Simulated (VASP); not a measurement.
Wanted: the native input for a VASP 6.6.1 run.

| Item | Value |
| --- | --- |
| Task | single point |
| Functional | PBE |
| Dispersion | D3(BJ) |
| Potentials or basis | VASP PAW PBE potentials, release 64 (Na_pv, C) |
| Cutoff | 520 eV |
| k mesh | 6 × 6 × 2 |
| Occupations | gaussian, width 0.1 eV |
| Spin | collinear spin |
| Starting moments | [0.0, 1.0, 1.0, 1.0, 1.0, 1.0, 1.0, 1.0, 1.0, 1.0, 1.0, 1.0, 1.0] μB |
| Dipole correction | no |
| Further INCAR settings | ALGO = Normal; EDIFF = 1e-07; NBANDS = 44 |

The structure of NaC12 lies in POSCAR:

```
NaC12
1.0
    4.2907370623      0.0000000000      0.0000000000
   -2.1453685311      3.7158872969      0.0000000000
    0.0000000000      0.0000000000      7.7434721330
Na C
1 12
Direct
    0.0000000000      0.0000000000      0.0000000000
    0.3333932590      0.0000000000      0.7092063018
    0.0000000000      0.3333932590      0.7092063018
    0.6666067410      0.6666067410      0.7092063018
    0.6666067410      0.0000000000      0.7092063018
    0.3333932590      0.3333932590      0.7092063018
    0.0000000000      0.6666067410      0.7092063018
    0.6666067410      0.0000000000      0.2907936982
    0.3333932590      0.3333932590      0.2907936982
    0.0000000000      0.6666067410      0.2907936982
    0.3333932590      0.0000000000      0.2907936982
    0.0000000000      0.3333932590      0.2907936982
    0.6666067410      0.6666067410      0.2907936982
```

One way to write it, as run:

INCAR

```
PREC = Accurate ; ENCUT = 520
EDIFF = 1E-7 ; ISMEAR = 0
SIGMA = 0.1 ; LREAL = False
LASPH = True ; NELM = 150
ALGO = Normal ; ISIF = 2
LWAVE = False ; LCHARG = False
ISPIN = 2 ; MAGMOM = 0 1 1 1 1 1 1 1 1 1 1 1 1
LORBIT = 11 ; GGA = PE
IVDW = 12 ; NBANDS = 44
```

KPOINTS

```
regular mesh
0
Gamma
  6 6 2
```

Potentials or basis: VASP PAW PBE potentials, release 64 (Na_pv, C).

The run is started by

```sh
$ cat potpaw_PBE.64/Na_pv/POTCAR potpaw_PBE.64/C/POTCAR > POTCAR
$ mpirun -np 1 vasp_std > vasp.out
```

It gave:

```
Pressure                                              : 0.4 GPa
Net moment                                            : 0.00 μB per cell
Valence electrons inside the program's atomic spheres : Na 6.03; C 2.64
Dispersion energy per atom                            : -0.131 eV
```

Caveat: the k points lie up to 0.41 Å⁻¹ apart.

It took 100 s on 1 thread of Intel(R) Xeon(R) 6975P-C (Granite Rapids) (shared host), peak memory 0.33 GiB.
